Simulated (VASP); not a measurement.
# Nb (Im-3m) in VASP: a series of runs

Nb is run at these levels: PBEsol; tasks: single point.

All numbers are computed with VASP 6.6.1; they aren't measurements. Logs are shortened: lines on timing, memory, paths and dates and some standing lists are left out, and cuts for length are marked.

### 1 The cell of the first run

It takes space group Im-3m (No. 229, cubic). Conventional cell: a = 3.272 Å, b = 3.272 Å, c = 3.272 Å, α = 90.00°, β = 90.00°, γ = 90.00°. Within 3.7 Å of Nb (site symmetry m-3m) lie 14 Nb at 2.83 to 3.27 Å.

### 2 Single point, PBEsol (17.51 Å³/atom)

File INCAR:

```
ALGO     = Normal         # electronic algorithm
EDIFF    = 1E-6           # SCF threshold, eV
ENCUT    = 500            # plane-wave cutoff, eV
GGA      = PS             # functional
GGA_COMPAT= False        
ISIF     = 2              # what is computed and relaxed
ISMEAR   = 0              # smearing method
LASPH    = True           # aspherical terms in the spheres
LCHARG   = False          # write CHGCAR
LREAL    = False          # projectors in reciprocal space
LWAVE    = False          # write WAVECAR
NBANDS   = 12             # bands
NELM     = 120            # most SCF steps
PREC     = Accurate       # precision mode
SIGMA    = 0.05           # smearing width, eV
```

File KPOINTS:

```
k-points
0
Gamma
  18 18 18
```

File POSCAR:

```
Nb
1.0
   -1.6359549821      1.6359549821      1.6359549821
    1.6359549821     -1.6359549821      1.6359549821
    1.6359549821      1.6359549821     -1.6359549821
Nb
1
Direct
    0.0000000000      0.0000000000      0.0000000000
```

Potentials or basis: VASP PAW PBE potentials, release 64 (Nb_sv).

On the command line:

```sh
$ cat potpaw_PBE.64/Nb_sv/POTCAR > POTCAR
$ mpirun -np 1 vasp_std > vasp.out
```

OUTCAR:

```text
EDIFF = 1E-6
   ENCUT = 500
   GGA = PS
   ISIF = 2
   ISMEAR = 0
   LASPH = True
   LREAL = False
   NELM = 120
   PREC = Accurate

 ion  position               nearest neighbor table
   1  0.000  0.000  0.000-

  LATTYP: Found a body centered cubic cell.
 ALAT       =     3.2719099642

  Lattice vectors:

 A1 = (  -1.6359549821,   1.6359549821,   1.6359549821)
 A2 = (   1.6359549821,  -1.6359549821,   1.6359549821)
 A3 = (   1.6359549821,   1.6359549821,  -1.6359549821)

Analysis of symmetry for initial positions (statically):
=====================================================================
 Subroutine PRICEL returns:
 Original cell was already a primitive cell.

 Routine SETGRP: Setting up the symmetry group for a
 body centered cubic supercell.

 Subroutine GETGRP returns: Found 48 space group operations
 (whereof 48 operations were pure point group operations)
 out of a pool of 48 trial point group operations.

The static configuration has the point symmetry O_h .

Analysis of symmetry for dynamics (positions and initial velocities):
=====================================================================
 Subroutine PRICEL returns:
 Original cell was already a primitive cell.

 Routine SETGRP: Setting up the symmetry group for a
 body centered cubic supercell.

 Subroutine GETGRP returns: Found 48 space group operations
 (whereof 48 operations were pure point group operations)
 out of a pool of 48 trial point group operations.

The dynamic configuration has the point symmetry O_h .

 Subroutine INISYM returns: Found 48 space group operations
 (whereof 48 operations are pure point group operations),
 and found     1 'primitive' translations

----------------------------------------------------------------------------------------

                                     Primitive cell

  volume of cell :      17.5135

  direct lattice vectors                    reciprocal lattice vectors
    -1.635954982  1.635954982  1.635954982     0.000000000  0.305631882  0.305631882
     1.635954982 -1.635954982  1.635954982     0.305631882  0.000000000  0.305631882
     1.635954982  1.635954982 -1.635954982     0.305631882  0.305631882  0.000000000

  length of vectors
     2.833557148  2.833557148  2.833557148     0.432228753  0.432228753  0.432228753

  position of ions in fractional coordinates (direct lattice)
     0.000000000  0.000000000  0.000000000

  ion indices of the primitive-cell ions
   primitive index   ion index
                 1           1

----------------------------------------------------------------------------------------

 KPOINTS: k-points

Automatic generation of k-mesh.
 Grid dimensions read from file:
 generate k-points for:   18   18   18

 Generating k-lattice:

  Cartesian coordinates                     Fractional coordinates (reciprocal lattice)
     0.000000000  0.016979549  0.016979549     0.055555556  0.000000000  0.000000000
     0.016979549  0.000000000  0.016979549     0.000000000  0.055555556  0.000000000
     0.016979549  0.016979549  0.000000000     0.000000000  0.000000000  0.055555556

  Length of vectors
     0.024012708  0.024012708  0.024012708

  Shift w.r.t. Gamma in fractional coordinates (k-lattice)
     0.000000000  0.000000000  0.000000000

 Subroutine IBZKPT returns following result:
 ===========================================

 Found    195 irreducible k-points:

 Following reciprocal coordinates:
            Coordinates               Weight
  0.000000  0.000000  0.000000      1.000000
  0.055556  0.000000  0.000000     12.000000
  0.111111  0.000000  0.000000     12.000000
  0.166667  0.000000  0.000000     12.000000
  0.222222  0.000000  0.000000     12.000000
  0.277778  0.000000  0.000000     12.000000
[... 16 lines left out ...]
  0.333333  0.111111  0.000000     48.000000
  0.388889  0.111111  0.000000     48.000000
 [... further k-points ...]
   k-points           NKPTS =    195   k-points in BZ     NKDIM =    195   number of bands    NBANDS=     12
   number of dos      NEDOS =    301   number of ions     NIONS =      1
   total plane-waves  NPLWV =  13824
   dimension x,y,z NGX =    24 NGY =   24 NGZ =   24
   dimension x,y,z NGXF=    48 NGYF=   48 NGZF=   48
   ions per type =               1
   NGX,Y,Z   is equivalent  to a cutoff of  14.08, 14.08, 14.08 a.u.
   NGXF,Y,Z  is equivalent  to a cutoff of  28.16, 28.16, 28.16 a.u.
 SYSTEM =  unknown system
   PREC   = accura    normal or accurate (medium, high low for compatibility)
   ISTART =      0    job   : 0-new  1-cont  2-samecut
   ICHARG =      2    charge: 1-file 2-atom 10-const
   ISPIN  =      1    spin polarized calculation?
   LNONCOLLINEAR =      F non collinear calculations
   LSORBIT =      F    spin-orbit coupling
   LASPH  =      T    aspherical Exc in radial PAW
   ENCUT  =  500.0 eV  36.75 Ry    6.06 a.u.   5.17  5.17  5.17*2*pi/ulx,y,z
   NELM   =    120;   NELMIN=  2; NELMDL= -5     # of ELM steps
   EDIFF  = 0.1E-05   stopping-criterion for ELM
   LREAL  =      F    real-space projection
   EDIFFG = 0.1E-04   stopping-criterion for IOM
   NSW    =      0    number of steps for IOM
   IBRION =     -1    ionic relax: 0-MD 1-quasi-New 2-CG
   NFREE  =      0    steps in history (QN), initial steepest desc. (CG)
   ISIF   =      2    stress and relaxation
   ISYM   =      2    0-nonsym 1-usesym 2-fastsym
   POTIM  = 0.5000    time-step for ionic-motion
   TEBEG  =    0.0;   TEEND  =   0.0 temperature during run
   PSTRESS=    0.0 pullay stress
   NELECT =      13.0000    total number of electrons
   NUPDOWN=      -1.0000    fix difference up-down
   EMIN   =  10.00;   EMAX   =-10.00  energy-range for DOS
   EFERMI =   0.00;   METHOD = LEGACY
   ISMEAR =     0;   SIGMA  =   0.05  broadening in eV -4-tet -1-fermi 0-gaus
   EFERMI_NEDOS =   21; number of points for ismear=-14 and -15
   IALGO  =     38    algorithm
   IMIX   =      4    mixing-type and parameters
     AMIX     =   0.40;   BMIX     =  1.00
     AMIX_MAG =   1.60;   BMIX_MAG =  1.00
  volume/ion in A,a.u.               =      17.51       118.19
  Fermi-wavevector in a.u.,A,eV,Ry     =   1.482283  2.801110 29.894235  2.197164
  Thomas-Fermi vector in A             =   2.596089
   LORBIT       =      0    0 simple, 1 ext, 2 COOP (PROOUT), +10 PAW based schemes
   GGA     = PS    functional components
   LHFCALC =     F    Hartree Fock is set to
   AEXX    =    0.0000 exact exchange contribution
   IVDW    =     0    specifies the selected vdW correction
   LEPSILON=     F    determine dielectric tensor
   LRPA    =     F    only Hartree local field effects (RPA)
 non-spin polarized calculation
 Gauss-broadening in eV      SIGMA  =   0.05
  energy-cutoff  :      500.00
  volume of cell :       17.51
 maximum number of plane-waves:       466
 NGX is ok and might be reduce to    24

 number of electron      13.0000001 magnetization

 Free energy of the ion-electron system (eV)
  ---------------------------------------------------
  ext. energy  EPLUGINS =         0.00000000
  ---------------------------------------------------
  free energy    TOTEN  =       -10.95250151 eV

  energy without entropy =      -10.95096521  energy(sigma->0) =      -10.95173336

 E-fermi :  11.4234     XC(G=0): -12.7756

 val. band max:       11.4223906972   @ k =   0.2778   0.1111   0.0556
 cond. band min:      11.4264968469   @ k =   0.3333   0.1667   0.1667
 fundamental gap:      0.0041061497
 Fermi energy:        11.4234285724

 k-point     1 :       0.0000    0.0000    0.0000
  band No.  band energies     occupation
      1     -42.7963      2.00000
      2     -18.0484      2.00000
      3     -18.0484      2.00000
      4     -18.0484      2.00000
      5       5.4173      2.00000
      6      11.7963      0.00000
      7      11.7963      0.00000
      8      11.7963      0.00000
      9      14.8008      0.00000
     10      14.8008      0.00000
     11      25.7280      0.00000
     12      25.7280      0.00000

 k-point     2 :       0.0556    0.0000    0.0000
  band No.  band energies     occupation
      1     -42.7882      2.00000
      2     -18.0973      2.00000
      3     -18.0631      2.00000
      4     -18.0488      2.00000
      5       5.5501      2.00000
      6      11.7132      0.00000
      7      11.7772      0.00000
      8      11.9234      0.00000
      9      14.6689      0.00000
     10      14.8003      0.00000
     11      25.8405      0.00000
     12      25.9573      0.00000

 k-point     3 :       0.1111    0.0000    0.0000
  band No.  band energies     occupation
      1     -42.7646      2.00000
      2     -18.2366      2.00000
      3     -18.1053      2.00000
      4     -18.0501      2.00000
      5       5.9301      2.00000
      6      11.4838      0.08789
      7      11.6964      0.00000
      8      12.3002      0.00000
      9      14.3888      0.00000
     10      14.8062      0.00000
     11      26.1206      0.00000
     12      26.6234      0.00000
[... 286 lines left out ...]
 k-point    23 :       0.3333    0.1111    0.0000
  band No.  band energies     occupation
      1     -42.5422      2.00000
      2     -19.3464      2.00000
      3     -18.5118      2.00000
      4     -18.1258      2.00000
      5       8.0912      2.00000
      6       9.9583      2.00000
      7      12.0225      0.00000
      8      14.5763      0.00000
      9      15.6259      0.00000
     10      17.5726      0.00000
     11      24.2295      0.00000
     12      25.1359      0.00000

 k-point    24 :       0.3889    0.1111    0.0000
  band No.  band energies     occupation
      1     -42.5190      2.00000
      2     -19.4492      2.00000
      3     -18.5605      2.00000
      4     -18.1282      2.00000
      5       7.9866      2.00000
      6       9.8325      2.00000
      7      12.6326      0.00000
      8      14.6987      0.00000
      9      15.8343      0.00000
     10      18.4431      0.00000
     11      23.6604      0.00000
     12      24.2357      0.00000

 [... further k-points ...]

------------------------ aborting loop because EDIFF is reached ----------------------------------------

  FORCE on cell =-STRESS in cart. coord.  units (eV):
  Direction    XX          YY          ZZ          XY          YZ          ZX
  --------------------------------------------------------------------------------------
  -------------------------------------------------------------------------------------
  Total       -0.0404077     -0.0404077     -0.0404077      0.0000000      0.0000000     -0.0000000
  in kB       -3.6965881     -3.6965881     -3.6965881      0.0000000      0.0000000     -0.0000000
  external PRESSURE =      -3.6965881 kB  Pullay stress =       0.0000000 kB

 VOLUME and BASIS-vectors are now :
 -----------------------------------------------------------------------------
  energy-cutoff  :      500.00
  volume of cell :       17.51
      direct lattice vectors                 reciprocal lattice vectors
    -1.635954982  1.635954982  1.635954982     0.000000000  0.305631882  0.305631882
     1.635954982 -1.635954982  1.635954982     0.305631882  0.000000000  0.305631882
     1.635954982  1.635954982 -1.635954982     0.305631882  0.305631882  0.000000000

 POSITION                                       TOTAL-FORCE (eV/Angst)
 -----------------------------------------------------------------------------------
      0.00000      0.00000      0.00000         0.000000      0.000000      0.000000
 -----------------------------------------------------------------------------------
    total drift:                               -0.000000      0.000000      0.000000

  FREE ENERGIE OF THE ION-ELECTRON SYSTEM (eV)
  ---------------------------------------------------
  free  energy   TOTEN  =       -10.9525015081 eV

  energy  without entropy=      -10.9509652110  energy(sigma->0) =      -10.95173336
```

It took 20 s on 1 thread of Intel Xeon (Emerald Rapids), shared host; peak memory 0.16 GiB.

Results:

```yaml
Free_energy: -10.9525 eV
Pressure: -0.4 GPa
Band_gap_on_the_k_mesh: zero (an odd number of electrons rules out a gap without spin polarisation)
```

Levels at points of the mesh, in eV from the Fermi level:
```csv
k point,band 2,band 3,band 4,band 5,band 6,band 7,band 8,band 9,band 10,band 11
"(0.00, 0.00, 0.00)",-29.47,-29.47,-29.47,-6.01,0.37,0.37,0.37,3.38,3.38,14.30
"(0.50, 0.00, 0.00)",-30.97,-29.94,-29.49,-3.84,-1.73,2.44,3.43,4.14,6.66,11.72
"(0.50, 0.50, 0.50)",-30.49,-30.49,-30.49,-3.89,-3.89,5.85,5.85,5.85,9.31,9.31
```

Caveat: the PAW data sets were made with another functional, which shifts forces and pressure a little.

### 3 Single point, PBEsol (17.44 Å³/atom)

This run uses another cell than the first one, of 17.44 Å³/atom.

File INCAR:

```
SYSTEM = Nb
ALGO = Normal ; EDIFF = 1E-6
ENCUT = 500 ; GGA = PS
GGA_COMPAT = .False. ; ISIF = 2
ISMEAR = 0 ; LASPH = .True.
LCHARG = .True. ; LELF = .True.
LREAL = .False. ; LVHAR = .True.
LWAVE = .False. ; NBANDS = 12
NELM = 120 ; PREC = Accurate
SIGMA = 0.05
```

File KPOINTS:

```
k-points
0
Gamma
  18 18 18
  0 0 0
```

File POSCAR:

```
Nb
1.0
   -1.6335186257      1.6335186257      1.6335186257
    1.6335186257     -1.6335186257      1.6335186257
    1.6335186257      1.6335186257     -1.6335186257
Nb
1
Direct
    0.0000000000      0.0000000000      0.0000000000
```

Potentials or basis: VASP PAW PBE potentials, release 64 (Nb_sv).

On the command line:

```sh
$ cat potpaw_PBE.64/Nb_sv/POTCAR > POTCAR
$ mpirun -np 1 vasp_std > vasp.out
```

Run time: 30 s. Hardware: 1 thread of Intel Xeon 8481C, shared host; peak memory 0.17 GiB.

The run converged. Its results:

```
Free energy            : -10.9524 eV
Pressure               : 0.5 GPa
Band gap on the k mesh : zero (an odd number of electrons rules out a gap without spin polarisation)
```

Levels at points of the mesh, in eV from the Fermi level:
| k point | band 2 | band 3 | band 4 | band 5 | band 6 | band 7 | band 8 | band 9 | band 10 | band 11 |
| --- | --- | --- | --- | --- | --- | --- | --- | --- | --- | --- |
| (0.00, 0.00, 0.00) | -29.46 | -29.46 | -29.46 | -6.02 | 0.37 | 0.37 | 0.37 | 3.39 | 3.39 | 14.31 |
| (0.50, 0.00, 0.00) | -30.97 | -29.93 | -29.48 | -3.86 | -1.75 | 2.46 | 3.44 | 4.16 | 6.70 | 11.73 |
| (0.50, 0.50, 0.50) | -30.49 | -30.49 | -30.49 | -3.92 | -3.92 | 5.88 | 5.88 | 5.88 | 9.34 | 9.34 |

Caveat: the PAW data sets were made with another functional, which shifts forces and pressure a little.
